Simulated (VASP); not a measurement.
# ZnCdSe4S2 (P6/mmm) in VASP: single point with PBE

Aim: the single point of ZnCdSe4S2 with PBE.

Program: VASP 6.6.1. These are calculated values, not measurements. Logs are shortened: lines on timing, memory, paths and dates and some standing lists are left out, and cuts for length are marked.

### 1 The cell of the first run

It takes space group P6/mmm (No. 191, hexagonal). Conventional cell: a = 4.888 Å, b = 4.888 Å, c = 10.200 Å, α = 90.00°, β = 90.00°, γ = 120.00°. Within 3.1 Å of Zn (site symmetry 6/mmm) lie 2 Se at 2.33 Å and 6 S at 2.82 Å. Within 3.7 Å of Cd (site symmetry 6/mmm) lie 8 Se at 2.77 to 2.82 Å. Se (site symmetry -6m2) has 3 Se at 2.82 Å and 3 Cd at 2.82 Å within 3.7 Å. Se (site symmetry 6mm) has 1 Zn at 2.33 Å and 1 Cd at 2.77 Å within 3.1 Å. S (site symmetry -6m2) has 3 S at 2.82 Å and 3 Zn at 2.82 Å and 6 Se at 3.66 Å within 3.7 Å.

The cell was generated, and may not be a known phase.

### 2 Single point, PBE

The input, INCAR:

```
ALGO = Normal
EDIFF = 1E-6
ENCUT = 500
GGA = PE
GGA_COMPAT = False
ISIF = 2
ISMEAR = 0
LASPH = True
LCHARG = True
LELF = True
LREAL = False
LVHAR = True
LWAVE = False
NBANDS = 40
NELM = 120
PREC = Accurate
SIGMA = 0.2
```

The input, KPOINTS:

```
k-points
0
Gamma
  4 4 2
```

The input, POSCAR:

```
ZnCdSe4S2
1.0
    4.8876103905      0.0000000000      0.0000000000
   -2.4438051953      4.2327947620      0.0000000000
    0.0000000000      0.0000000000     10.1998399521
Zn Cd Se S
1 1 4 2
Direct
    0.0000000000      0.0000000000      0.5000000000
    0.0000000000      0.0000000000      0.0000000000
    0.3333333333      0.6666666667      0.0000000000
    0.6666666667      0.3333333333      0.0000000000
    0.0000000000      0.0000000000      0.2716963256
    0.0000000000      0.0000000000      0.7283036744
    0.3333333333      0.6666666667      0.5000000000
    0.6666666667      0.3333333333      0.5000000000
```

Potentials or basis: VASP PAW PBE potentials, release 64 (Zn, Cd, Se, S).

The run is started by

```console
> cat potpaw_PBE.64/Zn/POTCAR potpaw_PBE.64/Cd/POTCAR potpaw_PBE.64/Se/POTCAR potpaw_PBE.64/S/POTCAR > POTCAR
> mpirun -np 1 vasp_std > vasp.out
```

OUTCAR:

```text
EDIFF = 1E-6
   ENCUT = 500
   GGA = PE
   ISIF = 2
   ISMEAR = 0
   LASPH = True
   LREAL = False
   NELM = 120
   PREC = Accurate

 ion  position               nearest neighbor table
   1  0.000  0.000  0.500-   5 2.33   6 2.33   7 2.82   8 2.82   8 2.82   7 2.82   8 2.82   7 2.82

   2  0.000  0.000  0.000-   5 2.77   6 2.77   3 2.82   4 2.82   4 2.82   3 2.82   4 2.82   3 2.82

   3  0.333  0.667  0.000-   2 2.82   2 2.82   2 2.82
   4  0.667  0.333  0.000-   2 2.82   2 2.82   2 2.82
   5  0.000  0.000  0.272-   1 2.33   2 2.77
   6  0.000  0.000  0.728-   1 2.33   2 2.77
   7  0.333  0.667  0.500-   1 2.82   1 2.82   1 2.82
   8  0.667  0.333  0.500-   1 2.82   1 2.82   1 2.82

  LATTYP: Found a hexagonal cell.
 ALAT       =     4.8876103905
 C/A-ratio  =     2.0868766406

  Lattice vectors:

 A1 = (   4.8876103905,   0.0000000000,   0.0000000000)
 A2 = (  -2.4438051953,   4.2327947620,   0.0000000000)
 A3 = (   0.0000000000,   0.0000000000,  10.1998399521)

Analysis of symmetry for initial positions (statically):
=====================================================================
 Subroutine PRICEL returns:
 Original cell was already a primitive cell.

 Routine SETGRP: Setting up the symmetry group for a
 hexagonal supercell.

 Subroutine GETGRP returns: Found 24 space group operations
 (whereof 24 operations were pure point group operations)
 out of a pool of 24 trial point group operations.

The static configuration has the point symmetry D_6h.

Analysis of symmetry for dynamics (positions and initial velocities):
=====================================================================
 Subroutine PRICEL returns:
 Original cell was already a primitive cell.

 Routine SETGRP: Setting up the symmetry group for a
 hexagonal supercell.

 Subroutine GETGRP returns: Found 24 space group operations
 (whereof 24 operations were pure point group operations)
 out of a pool of 24 trial point group operations.

The dynamic configuration has the point symmetry D_6h.

 Subroutine INISYM returns: Found 24 space group operations
 (whereof 24 operations are pure point group operations),
 and found     1 'primitive' translations

[... 91 lines left out ...]
   EDIFFG = 0.1E-04   stopping-criterion for IOM
   NSW    =      0    number of steps for IOM
   IBRION =     -1    ionic relax: 0-MD 1-quasi-New 2-CG
   NFREE  =      0    steps in history (QN), initial steepest desc. (CG)
   ISIF   =      2    stress and relaxation
   ISYM   =      2    0-nonsym 1-usesym 2-fastsym
   POTIM  = 0.5000    time-step for ionic-motion
   TEBEG  =    0.0;   TEEND  =   0.0 temperature during run
   PSTRESS=    0.0 pullay stress
   NELECT =      60.0000    total number of electrons
   NUPDOWN=      -1.0000    fix difference up-down
   EMIN   =  10.00;   EMAX   =-10.00  energy-range for DOS
   EFERMI =   0.00;   METHOD = LEGACY
   ISMEAR =     0;   SIGMA  =   0.20  broadening in eV -4-tet -1-fermi 0-gaus
   EFERMI_NEDOS =   21; number of points for ismear=-14 and -15
   IALGO  =     38    algorithm
   IMIX   =      4    mixing-type and parameters
     AMIX     =   0.40;   BMIX     =  1.00
     AMIX_MAG =   1.60;   BMIX_MAG =  1.00
  volume/ion in A,a.u.               =      26.38       178.00
  Fermi-wavevector in a.u.,A,eV,Ry     =   1.076514  2.034316 15.767541  1.158882
  Thomas-Fermi vector in A             =   2.212400
   LORBIT       =      0    0 simple, 1 ext, 2 COOP (PROOUT), +10 PAW based schemes
   GGA     = PE    functional components
   LHFCALC =     F    Hartree Fock is set to
   AEXX    =    0.0000 exact exchange contribution
   IVDW    =     0    specifies the selected vdW correction
   LEPSILON=     F    determine dielectric tensor
   LRPA    =     F    only Hartree local field effects (RPA)
 non-spin polarized calculation
 Gauss-broadening in eV      SIGMA  =   0.20
  energy-cutoff  :      500.00
  volume of cell :      211.02
 maximum number of plane-waves:      5384
 NGX is ok and might be reduce to    36

 number of electron      60.0000008 magnetization

 Free energy of the ion-electron system (eV)
  ---------------------------------------------------
  ext. energy  EPLUGINS =         0.00000000
  ---------------------------------------------------
  free energy    TOTEN  =       -19.48659862 eV

  energy without entropy =      -19.27224069  energy(sigma->0) =      -19.37941965

 E-fermi :   1.4043     XC(G=0):  -8.8761

 val. band max:        1.3778941795   @ k =   0.2500   0.2500   0.5000
 cond. band min:       1.4183155625   @ k =   0.2500   0.2500   0.5000
 fundamental gap:      0.0404213829
 Fermi energy:         1.4043113799

 k-point     1 :       0.0000    0.0000    0.0000
  band No.  band energies     occupation
      1     -12.9755      2.00000
      2     -12.0099      2.00000
      3     -10.4352      2.00000
      4     -10.4227      2.00000
      5      -9.2823      2.00000
      6      -8.8637      2.00000
[... 333 lines left out ...]
     39       8.5533      0.00000
     40       8.5762      0.00000

------------------------ aborting loop because EDIFF is reached ----------------------------------------

  FORCE on cell =-STRESS in cart. coord.  units (eV):
  Direction    XX          YY          ZZ          XY          YZ          ZX
  --------------------------------------------------------------------------------------
  -------------------------------------------------------------------------------------
  Total        0.0404245      0.0404245      0.3034955     -0.0000000     -0.0000000      0.0000000
  in kB        0.3069295      0.3069295      2.3043355     -0.0000000     -0.0000000      0.0000000
  external PRESSURE =       0.9727315 kB  Pullay stress =       0.0000000 kB

 VOLUME and BASIS-vectors are now :
 -----------------------------------------------------------------------------
  energy-cutoff  :      500.00
  volume of cell :      211.02
      direct lattice vectors                 reciprocal lattice vectors
     4.887610390  0.000000000  0.000000000     0.204598959  0.118125264  0.000000000
    -2.443805195  4.232794762  0.000000000     0.000000000  0.236250529  0.000000000
     0.000000000  0.000000000 10.199839952     0.000000000  0.000000000  0.098040754

 POSITION                                       TOTAL-FORCE (eV/Angst)
 -----------------------------------------------------------------------------------
      0.00000      0.00000      5.09992         0.000000     -0.000000      0.000000
      0.00000      0.00000      0.00000         0.000000     -0.000000      0.000000
     -0.00000      2.82186      0.00000         0.000000     -0.000000      0.000000
      2.44381      1.41093      0.00000        -0.000000      0.000000      0.000000
      0.00000      0.00000      2.77126        -0.000000      0.000000     -0.012959
      0.00000      0.00000      7.42858         0.000000      0.000000      0.012959
     -0.00000      2.82186      5.09992         0.000000     -0.000000      0.000000
      2.44381      1.41093      5.09992        -0.000000      0.000000      0.000000
 -----------------------------------------------------------------------------------
    total drift:                                0.000000     -0.000000      0.000000

  FREE ENERGIE OF THE ION-ELECTRON SYSTEM (eV)
  ---------------------------------------------------
  free  energy   TOTEN  =       -19.4865986159 eV

  energy  without entropy=      -19.2722406917  energy(sigma->0) =      -19.37941965
```

OSZICAR:

```text
N       E                     dE             d eps       ncg     rms          rms(c)
DAV:   1     0.418485982023E+03    0.41849E+03   -0.25505E+04   640   0.135E+03
DAV:   2     0.215282610726E+02   -0.39696E+03   -0.38199E+03   744   0.310E+02
DAV:   3    -0.196662481385E+02   -0.41195E+02   -0.40088E+02   720   0.102E+02
DAV:   4    -0.207836558438E+02   -0.11174E+01   -0.11091E+01   776   0.176E+01
DAV:   5    -0.208020588202E+02   -0.18403E-01   -0.18396E-01   744   0.216E+00    0.111E+01
DAV:   6    -0.202976395910E+02    0.50442E+00   -0.15881E+01   840   0.247E+01    0.105E+01
DAV:   7    -0.195612360387E+02    0.73640E+00   -0.46313E+00   792   0.592E+00    0.665E+00
DAV:   8    -0.196252434752E+02   -0.64007E-01   -0.14946E+00   816   0.610E+00    0.268E+00
DAV:   9    -0.195236838889E+02    0.10156E+00   -0.13171E+00   832   0.308E+00    0.117E+00
DAV:  10    -0.194865452785E+02    0.37139E-01   -0.15188E-01   848   0.181E+00    0.295E-01
DAV:  11    -0.194865782797E+02   -0.33001E-04   -0.10194E-02   760   0.469E-01    0.155E-01
DAV:  12    -0.194865849271E+02   -0.66474E-05   -0.11805E-03   816   0.131E-01    0.750E-02
DAV:  13    -0.194866001297E+02   -0.15203E-04   -0.50045E-04   784   0.946E-02    0.280E-02
DAV:  14    -0.194865989353E+02    0.11944E-05   -0.15873E-04   776   0.303E-02    0.146E-02
DAV:  15    -0.194865980355E+02    0.89979E-06   -0.25456E-05   656   0.139E-02    0.295E-03
DAV:  16    -0.194865986159E+02   -0.58045E-06   -0.13958E-06   600   0.517E-03
   1 F= -.19486599E+02 E0= -.19379420E+02  d E =-.214358E+00
```

stdout:

```text
POSCAR found type information on POSCAR ZnCdSeS
 POSCAR found :  4 types and       8 ions
 scaLAPACK will be used
 LDA part: xc-table for (Slater+PW92), standard interpolation
 POSCAR, INCAR and KPOINTS ok, starting setup
 FFT: planning ... GRIDC
 FFT: planning ... GRID_SOFT
 FFT: planning ... GRID
 WAVECAR not read
 entering main loop
```

It took 81 s on 1 thread of Intel Xeon 8481C, shared host; peak memory 0.35 GiB.

What came out:

```
Free energy            : -19.4866 eV
Pressure               : 0.1 GPa
Largest force          : 0.013 eV/Å
Band gap on the k mesh : zero (bands 30 and 31 overlap by 0.03 eV)
```

Forces on the atoms (eV/Å):
```
Zn   0.000  0.000  0.000
Cd   0.000  0.000  0.000
Se   0.000  0.000  0.000
Se   0.000  0.000  0.000
Se   0.000  0.000 -0.013
Se   0.000  0.000  0.013
S    0.000  0.000  0.000
S    0.000  0.000  0.000
```

Stress tensor (GPa, compression positive):
```
0.03 0.00 0.00
0.00 0.03 0.00
0.00 0.00 0.23
```

Caveat: the k points lie up to 0.37 Å⁻¹ apart; semilocal functionals underestimate gaps, and a narrow one can read as zero.

The gap in the log of VASP goes by the Fermi energy; the results here count the filled bands.